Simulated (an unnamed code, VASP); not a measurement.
**InSb: VASP beside the unnamed code**

Contents of INCAR:

```
ALGO     = Normal         # electronic algorithm
EDIFF    = 1E-6           # SCF threshold, eV
ENCUT    = 520            # plane-wave cutoff, eV
ISIF     = 2              # what is computed and relaxed
ISMEAR   = 0              # smearing method
LASPH    = T              # aspherical terms in the spheres
LCHARG   = F              # write CHGCAR
LREAL    = F              # projectors in reciprocal space
LWAVE    = F              # write WAVECAR
NBANDS   = 16             # bands
NELM     = 60             # most SCF steps
PREC     = Accurate       # precision mode
SIGMA    = 0.15           # smearing width, eV
```

The input KPOINTS:

```
k-points
0
Gamma
  16 16 8
```

The input POSCAR:

```
InSb
1.0
    3.0082848040      0.0000000000      0.0000000000
    0.0000000000      3.0082848040      0.0000000000
    0.0000000000      0.0000000000      6.0325054265
In Sb
1 1
Direct
    0.0000000000      0.0000000000      0.0000000000
    0.0000000000      0.0000000000      0.5000000000
```

Input for the unnamed code:

```yaml
crystal:
  lattice:
    - [3.008284804, 0.0, 0.0]
    - [0.0, 3.008284804, 0.0]
    - [0.0, 0.0, 6.0325054265]
  atoms:
    - { symbol: In, position: [0.0, 0.0, 0.0] }
    - { symbol: Sb, position: [0.0, 0.0, 0.5] }
basis:
  ecutwfc: 420
kpoints:
  mp_grid: { grid: [16, 16, 8] }
hamiltonian:
  xc: lda
  pseudopotentials: { kind: paw, paw: { folder: soft_1 } }
scf:
  occupations: { method: gaussian, width: 0.15 }
output:
  forces: true
  stress: true
  eigenvalues: true
  write_density: true
  write_potential: true
  elf: true
  volumetric_format: npy
```

Alike in both runs: task single point; functional LDA; k mesh 16 × 16 × 8; occupations gaussian, width 0.15 eV; no spin polarisation.

```csv
,VASP,unnamed code
version,VASP 6.6.1,unnamed code
potentials or method,"VASP PAW LDA potentials, release 64 (In_d, Sb), cutoff 520 eV","scalar-relativistic, plane waves, PAW"
valence electrons in the cell,18,28
```

The unnamed code gave:

- gap on the k mesh at the Fermi level (eV): none
- pressure (GPa): 0.0
- traceless stress, the component that is largest in VASP (GPa): 0.20

Problem. Estimate VASP's values.

Solution. gap on the k mesh at the Fermi level (eV): none; pressure (GPa): 0.1; traceless stress, the component that is largest in VASP (GPa): 0.15.

LDA's correlation is that of Perdew and Zunger in VASP and of Perdew and Wang (1992) in the unnamed code. A gap of «none» marks a metal or a gap that the smearing closes. VASP's potentials hold 18 valence electrons a cell and the unnamed code's 28, so a difference there can come from the potentials and not from the codes.

Spin-orbit coupling is off throughout.

Cost of the runs:

|  | VASP | unnamed code |
| --- | --- | --- |
| wall time | not given | 18 s |
| run on | 1 core | 1 thread |
| processor | AMD EPYC 9R45 (Zen 5) | Arm Neoverse V1 |
| launch command | `mpirun -np 1 vasp_std > vasp.out` | `dft run input.yaml --threads 1 --pin off --max-ram 2048MiB --backend cpu --events-out ev --progress --plain --runs-dir out` |

Each run was timed once on a host shared with other jobs, which can slow it. A time includes anything else that the run computed. The unnamed code was a development build. These times show the scale of the cost.
